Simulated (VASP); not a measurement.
# As2Se (Pmmn) in VASP: single point with PBE

Aim: the single point of As2Se with PBE.

Everything below comes from runs of VASP 6.6.1. Logs are shortened: lines on timing, memory, paths and dates and some standing lists are left out, and cuts for length are marked.

## (1) The cell of the first run

The structure is orthorhombic, space group Pmmn (No. 59). The conventional cell has a = 3.801 Å, b = 9.896 Å, c = 4.573 Å, α = 90.00°, β = 90.00°, γ = 90.00°. Within 3.2 Å of As (site symmetry m) lie 1 Se at 2.43 Å and 2 As at 2.55 Å. Within 3.2 Å of Se (site symmetry mm2) lie 2 As at 2.43 Å.

## (2) Single point, PBE

INCAR reads:

```
SYSTEM = As2Se
PREC = Accurate
ENCUT = 500
EDIFF = 1E-6
ISMEAR = 0
SIGMA = 0.1
LREAL = .FALSE.
LASPH = .TRUE.
NELM = 120
ALGO = Normal
ISIF = 2
LWAVE = .FALSE.
LCHARG = .FALSE.
GGA = PE
NBANDS = 25
GGA_COMPAT = .FALSE.
```

KPOINTS reads:

```
Automatic mesh
0
G
  4 2 4
  0 0 0
```

POSCAR reads:

```
As2Se
1.0
    3.8005930574      0.0000000000      0.0000000000
    0.0000000000      9.8957722942      0.0000000000
    0.0000000000      0.0000000000      4.5729333445
As Se
4 2
Direct
    0.5000000000      0.3117840171      0.8712754614
    0.5000000000      0.6882159829      0.8712754614
    0.0000000000      0.8117840171      0.1287245386
    0.0000000000      0.1882159829      0.1287245386
    0.5000000000      0.5000000000      0.2135941241
    0.0000000000      0.0000000000      0.7864058759
```

Potentials or basis: VASP PAW PBE potentials, release 64 (As, Se).

Started as:

```bash
$ cat potpaw_PBE.64/As/POTCAR potpaw_PBE.64/Se/POTCAR > POTCAR
$ mpirun -np 1 vasp_std > vasp.out
```

OUTCAR:

```text
SYSTEM = As2Se
   PREC = Accurate
   ENCUT = 500
   EDIFF = 1E-6
   ISMEAR = 0
   LREAL = .FALSE.
   LASPH = .TRUE.
   NELM = 120
   ISIF = 2
   GGA = PE

 ion  position               nearest neighbor table
   1  0.500  0.312  0.871-   5 2.43   4 2.55   4 2.55
   2  0.500  0.688  0.871-   5 2.43   3 2.55   3 2.55
   3  0.000  0.812  0.129-   6 2.43   2 2.55   2 2.55
   4  0.000  0.188  0.129-   6 2.43   1 2.55   1 2.55
   5  0.500  0.500  0.214-   1 2.43   2 2.43
   6  0.000  0.000  0.786-   3 2.43   4 2.43

  LATTYP: Found a simple orthorhombic cell.
 ALAT       =     3.8005930574
 B/A-ratio  =     1.2032157286
 C/A-ratio  =     2.6037442433

  Lattice vectors:

 A1 = (  -3.8005930574,   0.0000000000,   0.0000000000)
 A2 = (   0.0000000000,   0.0000000000,   4.5729333445)
 A3 = (   0.0000000000,   9.8957722942,   0.0000000000)

Analysis of symmetry for initial positions (statically):
=====================================================================
 Subroutine PRICEL returns:
 Original cell was already a primitive cell.

 Routine SETGRP: Setting up the symmetry group for a
 simple orthorhombic supercell.

 Subroutine GETGRP returns: Found  8 space group operations
 (whereof  4 operations were pure point group operations)
 out of a pool of  8 trial point group operations.

The static configuration has the point symmetry C_2v.
 The point group associated with its full space group is D_2h.

Analysis of symmetry for dynamics (positions and initial velocities):
=====================================================================
 Subroutine PRICEL returns:
 Original cell was already a primitive cell.

 Routine SETGRP: Setting up the symmetry group for a
 simple orthorhombic supercell.

 Subroutine GETGRP returns: Found  8 space group operations
 (whereof  4 operations were pure point group operations)
 out of a pool of  8 trial point group operations.

The dynamic configuration has the point symmetry C_2v.
 The point group associated with its full space group is D_2h.

 Subroutine INISYM returns: Found  8 space group operations
 (whereof  4 operations are pure point group operations),
 and found     1 'primitive' translations

----------------------------------------------------------------------------------------

                                     Primitive cell

  volume of cell :     171.9871

  direct lattice vectors                    reciprocal lattice vectors
     3.800593057  0.000000000  0.000000000     0.263116831  0.000000000  0.000000000
     0.000000000  9.895772294  0.000000000     0.000000000  0.101053255  0.000000000
     0.000000000  0.000000000  4.572933344     0.000000000  0.000000000  0.218678018

  length of vectors
     3.800593057  9.895772294  4.572933344     0.263116831  0.101053255  0.218678018

  position of ions in fractional coordinates (direct lattice)
     0.500000000  0.311784017  0.871275461
     0.500000000  0.688215983  0.871275461
     0.000000000  0.811784017  0.128724539
     0.000000000  0.188215983  0.128724539
     0.500000000  0.500000000  0.213594124
     0.000000000  0.000000000  0.786405876

  ion indices of the primitive-cell ions
   primitive index   ion index
                 1           1
                 2           2
                 3           3
                 4           4
                 5           5
                 6           6

----------------------------------------------------------------------------------------

 KPOINTS: Automatic mesh

Automatic generation of k-mesh.
 Grid dimensions read from file:
 generate k-points for:    4    2    4

 Generating k-lattice:

  Cartesian coordinates                     Fractional coordinates (reciprocal lattice)
     0.065779208  0.000000000  0.000000000     0.250000000  0.000000000  0.000000000
     0.000000000  0.050526627  0.000000000     0.000000000  0.500000000  0.000000000
     0.000000000  0.000000000  0.054669504     0.000000000  0.000000000  0.250000000

  Length of vectors
     0.065779208  0.050526627  0.054669504

  Shift w.r.t. Gamma in fractional coordinates (k-lattice)
     0.000000000  0.000000000  0.000000000

 Subroutine IBZKPT returns following result:
 ===========================================

 Found     18 irreducible k-points:

 Following reciprocal coordinates:
            Coordinates               Weight
  0.000000  0.000000  0.000000      1.000000
  0.250000  0.000000  0.000000      2.000000
  0.500000  0.000000  0.000000      1.000000
  0.000000  0.500000  0.000000      1.000000
  0.250000  0.500000  0.000000      2.000000
  0.500000  0.500000  0.000000      1.000000
[... 10 lines left out ...]
  0.250000  0.500000  0.500000      2.000000
  0.500000  0.500000  0.500000      1.000000
   k-points           NKPTS =     18   k-points in BZ     NKDIM =     18   number of bands    NBANDS=     25
   number of dos      NEDOS =    301   number of ions     NIONS =      6
   total plane-waves  NPLWV =  72576
   dimension x,y,z NGX =    28 NGY =   72 NGZ =   36
   dimension x,y,z NGXF=    56 NGYF=  144 NGZF=   72
   ions per type =               4   2
   NGX,Y,Z   is equivalent  to a cutoff of  12.25, 12.10, 13.09 a.u.
   NGXF,Y,Z  is equivalent  to a cutoff of  24.50, 24.19, 26.18 a.u.
 SYSTEM =  As2Se
   PREC   = accura    normal or accurate (medium, high low for compatibility)
   ISTART =      0    job   : 0-new  1-cont  2-samecut
   ICHARG =      2    charge: 1-file 2-atom 10-const
   ISPIN  =      1    spin polarized calculation?
   LNONCOLLINEAR =      F non collinear calculations
   LSORBIT =      F    spin-orbit coupling
   LASPH  =      T    aspherical Exc in radial PAW
   ENCUT  =  500.0 eV  36.75 Ry    6.06 a.u.   6.93 18.04  8.34*2*pi/ulx,y,z
   NELM   =    120;   NELMIN=  2; NELMDL= -5     # of ELM steps
   EDIFF  = 0.1E-05   stopping-criterion for ELM
   LREAL  =      F    real-space projection
   EDIFFG = 0.1E-04   stopping-criterion for IOM
   NSW    =      0    number of steps for IOM
   IBRION =     -1    ionic relax: 0-MD 1-quasi-New 2-CG
   NFREE  =      0    steps in history (QN), initial steepest desc. (CG)
   ISIF   =      2    stress and relaxation
   ISYM   =      2    0-nonsym 1-usesym 2-fastsym
   POTIM  = 0.5000    time-step for ionic-motion
   TEBEG  =    0.0;   TEEND  =   0.0 temperature during run
   PSTRESS=    0.0 pullay stress
   NELECT =      32.0000    total number of electrons
   NUPDOWN=      -1.0000    fix difference up-down
   EMIN   =  10.00;   EMAX   =-10.00  energy-range for DOS
   EFERMI =   0.00;   METHOD = LEGACY
   ISMEAR =     0;   SIGMA  =   0.10  broadening in eV -4-tet -1-fermi 0-gaus
   EFERMI_NEDOS =   21; number of points for ismear=-14 and -15
   IALGO  =     38    algorithm
   IMIX   =      4    mixing-type and parameters
     AMIX     =   0.40;   BMIX     =  1.00
     AMIX_MAG =   1.60;   BMIX_MAG =  1.00
  volume/ion in A,a.u.               =      28.66       193.44
  Fermi-wavevector in a.u.,A,eV,Ry     =   0.934601  1.766140 11.884400  0.873479
  Thomas-Fermi vector in A             =   2.061422
   LORBIT       =      0    0 simple, 1 ext, 2 COOP (PROOUT), +10 PAW based schemes
   GGA     = PE    functional components
   LHFCALC =     F    Hartree Fock is set to
   AEXX    =    0.0000 exact exchange contribution
   IVDW    =     0    specifies the selected vdW correction
   LEPSILON=     F    determine dielectric tensor
   LRPA    =     F    only Hartree local field effects (RPA)
 non-spin polarized calculation
 Gauss-broadening in eV      SIGMA  =   0.10
  energy-cutoff  :      500.00
  volume of cell :      171.99
 maximum number of plane-waves:      4392
 NGX is ok and might be reduce to    28

 number of electron      32.0000004 magnetization

 Free energy of the ion-electron system (eV)
  ---------------------------------------------------
  ext. energy  EPLUGINS =         0.00000000
  ---------------------------------------------------
  free energy    TOTEN  =       -25.71901697 eV

  energy without entropy =      -25.71194890  energy(sigma->0) =      -25.71548294

 E-fermi :   3.0051     XC(G=0):  -8.5069

 val. band max:        2.9861901051   @ k =   0.0000   0.0000   0.2500
 cond. band min:       3.0568194034   @ k =   0.0000   0.0000   0.0000
 fundamental gap:      0.0706292984
 Fermi energy:         3.0051029154

 k-point     1 :       0.0000    0.0000    0.0000
  band No.  band energies     occupation
      1     -12.0728      2.00000
      2     -11.1456      2.00000
      3     -10.4338      2.00000
      4      -8.2589      2.00000
      5      -6.1728      2.00000
      6      -5.0793      2.00000
[... 17 lines left out ...]
     24       6.3057      0.00000
     25       7.9040      0.00000

 k-point     2 :       0.2500    0.0000    0.0000
  band No.  band energies     occupation
      1     -11.7616      2.00000
      2     -11.0737      2.00000
      3      -9.8954      2.00000
      4      -7.9477      2.00000
      5      -6.7525      2.00000
      6      -5.6122      2.00000
[... 17 lines left out ...]
     24       6.1990      0.00000
     25       8.7983      0.00000

 k-point     3 :       0.5000    0.0000    0.0000
  band No.  band energies     occupation
      1     -11.2027      2.00000
      2     -11.2027      2.00000
      3      -8.4213      2.00000
      4      -8.4213      2.00000
      5      -7.0115      2.00000
      6      -7.0115      2.00000
[... 384 lines left out ...]
 k-point    17 :       0.2500    0.5000    0.5000
  band No.  band energies     occupation
      1     -11.2923      2.00000
      2     -11.2923      2.00000
      3      -8.9432      2.00000
      4      -8.9432      2.00000
      5      -6.4411      2.00000
      6      -6.4411      2.00000
[... 17 lines left out ...]
     24       6.9015      0.00000
     25       9.3097      0.00000

 k-point    18 :       0.5000    0.5000    0.5000
  band No.  band energies     occupation
      1     -11.0002      2.00000
      2     -11.0002      2.00000
      3      -8.2722      2.00000
      4      -8.2722      2.00000
      5      -7.2886      2.00000
      6      -7.2886      2.00000
[... 17 lines left out ...]
     24       6.5326      0.00000
     25      10.1562      0.00000

------------------------ aborting loop because EDIFF is reached ----------------------------------------

  FORCE on cell =-STRESS in cart. coord.  units (eV):
  Direction    XX          YY          ZZ          XY          YZ          ZX
  --------------------------------------------------------------------------------------
  -------------------------------------------------------------------------------------
  Total        0.1271056      0.1649835      0.2282971      0.0000000      0.0000000      0.0000000
  in kB        1.1840753      1.5369338      2.1267430      0.0000000      0.0000000      0.0000000
  external PRESSURE =       1.6159174 kB  Pullay stress =       0.0000000 kB

 VOLUME and BASIS-vectors are now :
 -----------------------------------------------------------------------------
  energy-cutoff  :      500.00
  volume of cell :      171.99
      direct lattice vectors                 reciprocal lattice vectors
     3.800593057  0.000000000  0.000000000     0.263116831  0.000000000  0.000000000
     0.000000000  9.895772294  0.000000000     0.000000000  0.101053255  0.000000000
     0.000000000  0.000000000  4.572933344     0.000000000  0.000000000  0.218678018

 POSITION                                       TOTAL-FORCE (eV/Angst)
 -----------------------------------------------------------------------------------
      1.90030      3.08534      3.98428        -0.000000     -0.019601     -0.057040
      1.90030      6.81043      3.98428         0.000000      0.019601     -0.057040
      0.00000      8.03323      0.58865         0.000000     -0.019601      0.057040
      0.00000      1.86254      0.58865         0.000000      0.019601      0.057040
      1.90030      4.94789      0.97675         0.000000      0.000000      0.056455
      0.00000      0.00000      3.59618         0.000000      0.000000     -0.056455
 -----------------------------------------------------------------------------------
    total drift:                                0.000000      0.000000      0.000000

  FREE ENERGIE OF THE ION-ELECTRON SYSTEM (eV)
  ---------------------------------------------------
  free  energy   TOTEN  =       -25.7190169715 eV

  energy  without entropy=      -25.7119489027  energy(sigma->0) =      -25.71548294
```

Run time: 1.9 min. Hardware: 1 thread of Intel Xeon 8481C, shared host; peak memory 0.26 GiB.

Results:

| Item | Value |
| --- | --- |
| Free energy | -25.7190 eV |
| Pressure | 0.2 GPa |
| Largest force | 0.060 eV/Å |
| Band gap on the k mesh | zero (filled and empty bands overlap) |

Forces on the atoms (eV/Å):
```
As   0.000 -0.020 -0.057
As   0.000  0.020 -0.057
As   0.000 -0.020  0.057
As   0.000  0.020  0.057
Se   0.000  0.000  0.056
Se   0.000  0.000 -0.056
```

Caveat: the k points lie up to 0.41 Å⁻¹ apart.

The gap in the log of VASP goes by the Fermi energy; the results here count the filled bands.